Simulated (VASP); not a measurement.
# SiRuCl (P6_3/mmc) in VASP: single point with PBE

Aim: the single point of SiRuCl with PBE.

Program: VASP 6.6.1. These are calculated values, not measurements. Logs are shortened: lines on timing, memory, paths and dates and some standing lists are left out, and cuts for length are marked.

### 1 The cell of the first run

The structure is hexagonal, space group P6_3/mmc (No. 194). Conventional cell: a = 4.595 Å, b = 4.595 Å, c = 5.471 Å, α = 90.00°, β = 90.00°, γ = 120.00°. Si (site symmetry -6m2) has 5 Cl at 2.65 to 2.74 Å and 6 Ru at 2.98 Å within 3.5 Å. Ru (site symmetry -3m) has 2 Ru at 2.74 Å and 6 Si at 2.98 Å and 6 Cl at 2.98 Å within 3.6 Å. Within 3.5 Å of Cl (site symmetry -6m2) lie 5 Si at 2.65 to 2.74 Å and 6 Ru at 2.98 Å.

The cell was built from a structure type or drawn by symmetry, and may not be a known phase.

### 2 Single point, PBE, collinear spin, ferromagnetic start

Contents of INCAR:

```
PREC = Accurate
ENCUT = 520
EDIFF = 1E-6
ISMEAR = 0
SIGMA = 0.1
LREAL = False
LASPH = True
NELM = 150
ALGO = Normal
ISIF = 2
LWAVE = False
LCHARG = False
ISPIN = 2
MAGMOM = 0 0 1.28 1.28 0 0
LORBIT = 11
LMAXMIX = 4
GGA = PE
NBANDS = 38
```

Contents of KPOINTS:

```
Automatic mesh
0
Gamma
  6 6 4
```

Contents of POSCAR:

```
SiRuCl
1.0
    4.5946039575      0.0000000000      0.0000000000
   -2.2973019787      3.9790437475      0.0000000000
    0.0000000000      0.0000000000      5.4706173455
Si Ru Cl
2 2 2
Direct
    0.3333333333      0.6666666667      0.7500000000
    0.6666666667      0.3333333333      0.2500000000
    0.0000000000      0.0000000000      0.0000000000
    0.0000000000      0.0000000000      0.5000000000
    0.3333333333      0.6666666667      0.2500000000
    0.6666666667      0.3333333333      0.7500000000
```

Potentials or basis: VASP PAW PBE potentials, release 64 (Si, Ru_pv, Cl).

On the command line:

```
$ cat potpaw_PBE.64/Si/POTCAR potpaw_PBE.64/Ru_pv/POTCAR potpaw_PBE.64/Cl/POTCAR > POTCAR
$ mpirun -np 1 vasp_std > vasp.out
```

OUTCAR:

```text
PREC = Accurate
   ENCUT = 520
   EDIFF = 1E-6
   ISMEAR = 0
   LREAL = False
   LASPH = True
   NELM = 150
   ISIF = 2
   ISPIN = 2
   LORBIT = 11
   GGA = PE

 ion  position               nearest neighbor table
   1  0.333  0.667  0.750-   6 2.65   6 2.65   6 2.65   5 2.74   5 2.74   3 2.98   4 2.98   4 2.98
                             3 2.98   4 2.98   3 2.98
   2  0.667  0.333  0.250-   5 2.65   5 2.65   5 2.65   6 2.74   6 2.74   3 2.98   4 2.98   3 2.98
                             4 2.98   3 2.98   4 2.98
   3  0.000  0.000  0.000-   4 2.74   4 2.74   1 2.98   5 2.98   6 2.98   2 2.98   1 2.98   5 2.98
                             2 2.98   6 2.98   2 2.98   6 2.98   1 2.98   5 2.98
   4  0.000  0.000  0.500-   3 2.74   3 2.74   1 2.98   5 2.98   6 2.98   2 2.98   1 2.98   5 2.98
                             2 2.98   6 2.98   2 2.98   6 2.98   1 2.98   5 2.98
   5  0.333  0.667  0.250-   2 2.65   2 2.65   2 2.65   1 2.74   1 2.74   3 2.98   4 2.98   4 2.98
                             3 2.98   4 2.98   3 2.98
   6  0.667  0.333  0.750-   1 2.65   1 2.65   1 2.65   2 2.74   2 2.74   3 2.98   4 2.98   3 2.98
                             4 2.98   3 2.98   4 2.98

  LATTYP: Found a hexagonal cell.
 ALAT       =     4.5946039575
 C/A-ratio  =     1.1906613489

  Lattice vectors:

 A1 = (   4.5946039575,   0.0000000000,   0.0000000000)
 A2 = (  -2.2973019787,   3.9790437475,   0.0000000000)
 A3 = (   0.0000000000,   0.0000000000,   5.4706173455)

Analysis of symmetry for initial positions (statically):
=====================================================================
 Subroutine PRICEL returns:
 Original cell was already a primitive cell.

 Routine SETGRP: Setting up the symmetry group for a
 hexagonal supercell.

 Subroutine GETGRP returns: Found 24 space group operations
 (whereof 12 operations were pure point group operations)
 out of a pool of 24 trial point group operations.

The static configuration has the point symmetry D_3d.
 The point group associated with its full space group is D_6h.

Analysis of symmetry for dynamics (positions and initial velocities):
=====================================================================
 Subroutine PRICEL returns:
 Original cell was already a primitive cell.

 Routine SETGRP: Setting up the symmetry group for a
 hexagonal supercell.

 Subroutine GETGRP returns: Found 24 space group operations
 (whereof 12 operations were pure point group operations)
 out of a pool of 24 trial point group operations.

The dynamic configuration has the point symmetry D_3d.
 The point group associated with its full space group is D_6h.

Analysis of structural, dynamic, and magnetic symmetry:
=====================================================================
 Subroutine PRICEL returns:
 Original cell was already a primitive cell.

 Routine SETGRP: Setting up the symmetry group for a
 hexagonal supercell.

 Subroutine GETGRP returns: Found 24 space group operations
 (whereof 12 operations were pure point group operations)
 out of a pool of 24 trial point group operations.

The overall configuration has the point symmetry D_3d.
 The point group associated with its full space group is D_6h.

 Subroutine INISYM returns: Found 24 space group operations
 (whereof 12 operations are pure point group operations),
 and found     1 'primitive' translations

----------------------------------------------------------------------------------------

                                     Primitive cell

  volume of cell :     100.0145

  direct lattice vectors                    reciprocal lattice vectors
     4.594603958  0.000000000  0.000000000     0.217646615  0.125658332  0.000000000
    -2.297301979  3.979043748  0.000000000     0.000000000  0.251316664  0.000000000
     0.000000000  0.000000000  5.470617346     0.000000000  0.000000000  0.182794726

  length of vectors
     4.594603958  4.594603957  5.470617346     0.251316664  0.251316664  0.182794726

  position of ions in fractional coordinates (direct lattice)
     0.333333333  0.666666667  0.750000000
     0.666666667  0.333333333  0.250000000
     0.000000000  0.000000000  0.000000000
     0.000000000  0.000000000  0.500000000
     0.333333333  0.666666667  0.250000000
     0.666666667  0.333333333  0.750000000

  ion indices of the primitive-cell ions
   primitive index   ion index
                 1           1
                 2           2
[... 36 lines left out ...]
  0.500000 -0.000000  0.000000      3.000000
  0.166667  0.166667  0.000000      6.000000
  0.333333  0.166667  0.000000     12.000000
[... 13 lines left out ...]
  0.333333  0.166667  0.500000     12.000000
  0.333333  0.333333  0.500000      2.000000
   k-points           NKPTS =     21   k-points in BZ     NKDIM =     21   number of bands    NBANDS=     38
   number of dos      NEDOS =    301   number of ions     NIONS =      6
   total plane-waves  NPLWV =  54432
   dimension x,y,z NGX =    36 NGY =   36 NGZ =   42
   dimension x,y,z NGXF=    72 NGYF=   72 NGZF=   84
   ions per type =               2   2   2
   NGX,Y,Z   is equivalent  to a cutoff of  13.03, 13.03, 12.76 a.u.
   NGXF,Y,Z  is equivalent  to a cutoff of  26.05, 26.05, 25.53 a.u.
 SYSTEM =  unknown system
   PREC   = accura    normal or accurate (medium, high low for compatibility)
   ISTART =      0    job   : 0-new  1-cont  2-samecut
   ICHARG =      2    charge: 1-file 2-atom 10-const
   ISPIN  =      2    spin polarized calculation?
   LNONCOLLINEAR =      F non collinear calculations
   LSORBIT =      F    spin-orbit coupling
   LASPH  =      T    aspherical Exc in radial PAW
   ENCUT  =  520.0 eV  38.22 Ry    6.18 a.u.   8.54  8.54 10.17*2*pi/ulx,y,z
   NELM   =    150;   NELMIN=  2; NELMDL= -5     # of ELM steps
   EDIFF  = 0.1E-05   stopping-criterion for ELM
   LREAL  =      F    real-space projection
[... 7 lines left out ...]
   TEBEG  =    0.0;   TEEND  =   0.0 temperature during run
   PSTRESS=    0.0 pullay stress
   NELECT =      50.0000    total number of electrons
   NUPDOWN=      -1.0000    fix difference up-down
   EMIN   =  10.00;   EMAX   =-10.00  energy-range for DOS
   EFERMI =   0.00;   METHOD = LEGACY
   ISMEAR =     0;   SIGMA  =   0.10  broadening in eV -4-tet -1-fermi 0-gaus
   EFERMI_NEDOS =   21; number of points for ismear=-14 and -15
   IALGO  =     38    algorithm
   IMIX   =      4    mixing-type and parameters
     AMIX     =   0.40;   BMIX     =  1.00
     AMIX_MAG =   1.60;   BMIX_MAG =  1.00
  volume/ion in A,a.u.               =      16.67       112.49
  Fermi-wavevector in a.u.,A,eV,Ry     =   1.299303  2.455327 22.969197  1.688188
  Thomas-Fermi vector in A             =   2.430576
   LORBIT       =     11    0 simple, 1 ext, 2 COOP (PROOUT), +10 PAW based schemes
   GGA     = PE    functional components
   LHFCALC =     F    Hartree Fock is set to
   AEXX    =    0.0000 exact exchange contribution
   IVDW    =     0    specifies the selected vdW correction
   LEPSILON=     F    determine dielectric tensor
   LRPA    =     F    only Hartree local field effects (RPA)
 spin polarized calculation
 Gauss-broadening in eV      SIGMA  =   0.10
  energy-cutoff  :      520.00
  volume of cell :      100.01
 maximum number of plane-waves:      2714
 NGX is ok and might be reduce to    36
   NGX = 17   NGY = 17   NGZ = 21

 number of electron      49.9999994 magnetization       3.3640451

 Free energy of the ion-electron system (eV)
  ---------------------------------------------------
  ext. energy  EPLUGINS =         0.00000000
  ---------------------------------------------------
  free energy    TOTEN  =       -26.01022978 eV

  energy without entropy =      -25.97493690  energy(sigma->0) =      -25.99258334

 E-fermi :   8.6806     XC(G=0): -11.3934

 val. band max:        8.6722297546   @ k =   0.3333   0.3333   0.5000
 cond. band min:       8.6895102641   @ k =   0.3333   0.1667   0.0000
 fundamental gap:      0.0172805094
 Fermi energy:         8.6805577642

 spin component 1

 k-point     1 :       0.0000    0.0000    0.0000
  band No.  band energies     occupation
      1     -34.3572      1.00000
      2     -34.0622      1.00000
      3     -34.0622      1.00000
      4     -34.0134      1.00000
      5     -34.0134      1.00000
      6     -33.9018      1.00000
[... 829 lines left out ...]
     36      15.3796      0.00000
     37      16.4177      0.00000
 Fermi energy:         8.6805577642

 spin component 2

 k-point     1 :       0.0000    0.0000    0.0000
  band No.  band energies     occupation
      1     -33.1997      1.00000
      2     -32.9633      1.00000
      3     -32.9633      1.00000
      4     -32.9135      1.00000
      5     -32.9135      1.00000
      6     -32.7270      1.00000
[... 829 lines left out ...]
     36      15.5047      0.00000
     37      16.6462      0.00000
 [bands above 37 left out]

------------------------ aborting loop because EDIFF is reached ----------------------------------------

  FORCE on cell =-STRESS in cart. coord.  units (eV):
  Direction    XX          YY          ZZ          XY          YZ          ZX
  --------------------------------------------------------------------------------------
  -------------------------------------------------------------------------------------
  Total        0.0785553      0.0785553     -0.0495580      0.0000000      0.0000000     -0.0000000
  in kB        1.2584115      1.2584115     -0.7938919      0.0000000      0.0000000     -0.0000000
  external PRESSURE =       0.5743104 kB  Pullay stress =       0.0000000 kB

 VOLUME and BASIS-vectors are now :
 -----------------------------------------------------------------------------
  energy-cutoff  :      520.00
  volume of cell :      100.01
      direct lattice vectors                 reciprocal lattice vectors
     4.594603958  0.000000000  0.000000000     0.217646615  0.125658332  0.000000000
    -2.297301979  3.979043748  0.000000000     0.000000000  0.251316664  0.000000000
     0.000000000  0.000000000  5.470617346     0.000000000  0.000000000  0.182794726

 POSITION                                       TOTAL-FORCE (eV/Angst)
 -----------------------------------------------------------------------------------
     -0.00000      2.65270      4.10296        -0.000000      0.000000      0.000000
      2.29730      1.32635      1.36765         0.000000     -0.000000      0.000000
      0.00000      0.00000      0.00000         0.000000     -0.000000      0.000000
      0.00000      0.00000      2.73531         0.000000     -0.000000      0.000000
     -0.00000      2.65270      1.36765        -0.000000     -0.000000      0.000000
      2.29730      1.32635      4.10296        -0.000000      0.000000     -0.000000
 -----------------------------------------------------------------------------------
    total drift:                               -0.000000      0.000000      0.000000

  FREE ENERGIE OF THE ION-ELECTRON SYSTEM (eV)
  ---------------------------------------------------
  free  energy   TOTEN  =       -26.0102297824 eV

  energy  without entropy=      -25.9749369039  energy(sigma->0) =      -25.99258334

 total charge

# of ion       s       p       d       tot
------------------------------------------
    1        0.927   0.555   0.000   1.482
    2        0.927   0.555   0.000   1.482
    3        0.255   6.090   6.069  12.414
    4        0.255   6.090   6.069  12.414
    5        1.661   3.332   0.000   4.993
    6        1.661   3.332   0.000   4.993
--------------------------------------------------
tot          5.686  19.955  12.138  37.779

 magnetization (x)

# of ion       s       p       d       tot
------------------------------------------
    1        0.025  -0.027   0.000  -0.001
    2        0.025  -0.027   0.000  -0.001
    3        0.025   0.004   1.461   1.491
    4        0.025   0.004   1.461   1.491
    5        0.002   0.115   0.000   0.117
    6        0.002   0.115   0.000   0.117
--------------------------------------------------
tot          0.105   0.185   2.923   3.213
```

Wall time 2.4 min (1 thread of Intel Xeon Platinum 8175M at 2.50GHz (Skylake/Cascade Lake), shared host); peak memory 0.33 GiB.

What came out:

```yaml
Free_energy: -26.0102 eV
Pressure: 0.1 GPa
Net_moment: 3.36 μB per cell
Site_moments: Si -0.00; Ru +1.49; Cl +0.12 μB
Valence_electrons_inside_the_program's_atomic_spheres: Si 1.48; Ru 12.41; Cl 4.99
```
